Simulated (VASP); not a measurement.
Input of a VASP 6.6.1 run:

Contents of INCAR:

```
ALGO = Normal ; EDIFF = 1E-6
ENCUT = 520 ; GGA = PE
GGA_COMPAT = F ; ISIF = 2
ISMEAR = -1 ; LASPH = T
LCHARG = F ; LREAL = F
LWAVE = F ; NBANDS = 84
NELECT = 130.0 ; NELM = 120
PREC = Accurate ; SIGMA = 0.01
```

Contents of KPOINTS:

```
k-points
0
Gamma
  1 1 1
```

POSCAR

```
ZnSi11N15
1.0
    7.6633883300      0.0000000000      0.0000000000
   -3.8316941700      6.6366889800      0.0000000000
    0.0000000000      0.0000000000      5.8522780000
Si N Zn
11 15 1
Direct
    0.2181799351      0.8055495451      0.3603190199
    0.3985251442      0.2228496637      0.1207034579
    0.8024463509      0.5811795959      0.1245941172
    0.1766085970      0.3964419926      0.3676993000
    0.5901286427      0.7773829640      0.3647283418
    0.7736711502      0.1902418130      0.1244875304
    0.2164754811      0.8044311565      0.8857056682
    0.9301548508      0.7400526073      0.6232897975
    0.1839367452      0.4028918726      0.8781883951
    0.5890225650      0.7735475816      0.8858661201
    0.8154679472      0.0901770285      0.6262592258
    0.3323290929      0.6607873040      0.3834814068
    0.6560338590      0.3271054816      0.1323542349
    0.9548560433      0.6608854739      0.3622118351
    0.3022258557      0.9569761026      0.1210222296
    0.6626064461      0.7020230085      0.1271676218
    0.3103887275      0.2805897841      0.3509667568
    0.0323821469      0.3457918204      0.1203251322
    0.7010197214      0.0390475832      0.3676652393
    0.3329239857      0.6646958317      0.8631703150
    0.9524564474      0.6600973481      0.8849631788
    0.2038803588      0.9046499330      0.6238425137
    0.7291846743      0.7938236615      0.6248639794
    0.3583469193      0.3295473831      0.8900518403
    0.0415419340      0.3041407149      0.6264491392
    0.6997773793      0.0367868891      0.8836426239
    0.3593668365      0.1980696323      0.6260749751
```

Potentials or basis: VASP PAW PBE potentials, release 64 (Si, N, Zn).

Launch:

```console
$ cat potpaw_PBE.64/Si/POTCAR potpaw_PBE.64/N/POTCAR potpaw_PBE.64/Zn/POTCAR > POTCAR
$ mpirun -np 1 vasp_gam > vasp.out
```

Task: What does it give for the largest force?

Result: 0.101 eV/Å.

Forces on the atoms (eV/Å):
```
Si  -0.010 -0.004  0.009
Si   0.014 -0.002  0.000
Si   0.006  0.010  0.001
Si  -0.019  0.011  0.014
Si   0.000  0.003  0.003
Si  -0.002 -0.010  0.000
Si  -0.004 -0.007 -0.012
Si  -0.004 -0.003 -0.002
Si  -0.027  0.016 -0.017
Si  -0.006  0.008 -0.002
Si  -0.006  0.022 -0.001
N   -0.007 -0.009 -0.003
N   -0.002 -0.012 -0.002
N   -0.009 -0.004 -0.027
N   -0.004  0.023 -0.002
N    0.022 -0.007  0.002
N   -0.004  0.020 -0.099
N   -0.004 -0.010  0.005
N    0.008  0.000 -0.012
N   -0.009 -0.007  0.003
N   -0.010 -0.004  0.029
N    0.025 -0.040  0.007
N    0.001 -0.008  0.001
N   -0.006  0.011  0.088
N    0.004  0.011  0.003
N    0.008  0.000  0.013
Zn   0.046 -0.008  0.002
```

Caveat: the k points lie up to 1.07 Å⁻¹ apart, too coarse for converged energies, forces and pressures; the cell carries a net charge on a neutralising background, which shifts energy and pressure.

Time and hardware: the PBE single point behind this (27 atoms in its input) needed 86 s of wall time on one MPI rank of Intel Xeon 8481C. The host was shared with other jobs, which can slow a run.
